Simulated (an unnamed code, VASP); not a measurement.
Cu in VASP and in the unnamed code

```
Cu
1.0
    -1.44279    1.44279    1.37608
     1.44279   -1.44279    1.37608
     1.44279    1.44279   -1.37608
Cu
1
Cartesian
  0.0000 0.0000 0.0000
```

Alike in both runs: task single point; functional LDA; k mesh 20 × 20 × 20; occupations gaussian, width 0.1 eV; no spin polarisation.

|  | VASP | unnamed code |
| --- | --- | --- |
| version | VASP 6.6.1 | unnamed code |
| potentials or method | VASP PAW LDA potentials, release 64 (Cu) | scalar-relativistic, plane waves, PAW |
| plane-wave cutoff (eV) | 600 | 420 |
| valence electrons in the cell | 11 | 19 |

```csv
,VASP,unnamed code,unnamed code less VASP
gap on the k mesh at the Fermi level (eV),none,none,-
pressure (GPa),-6.9,-7.8,-0.91
"traceless stress, the component that is largest in VASP (GPa)",-0.50,-0.52,-0.023
```

LDA's correlation is that of Perdew and Zunger in VASP and of Perdew and Wang (1992) in the unnamed code. A gap of «none» marks a metal or a gap that the smearing closes. VASP's potentials hold 11 valence electrons a cell and the unnamed code's 19, so a difference there can come from the potentials and not from the codes.

Cost of the runs:

|  | VASP | unnamed code |
| --- | --- | --- |
| wall time | not given | 6.3 s |
| run on | 1 core | 1 thread |
| processor | Intel Xeon 8259CL | Arm Neoverse V1 |
| launch command | `mpirun -np 1 vasp_std > vasp.out` | `dft run input.yaml --threads 1 --pin off --max-ram 2560MiB --backend cpu --events-out ev --progress --plain --runs-dir out` |

Each time is that of a single run on a shared host, so it is rough. A run may also have computed things that aren't shown. The unnamed code was a development build.
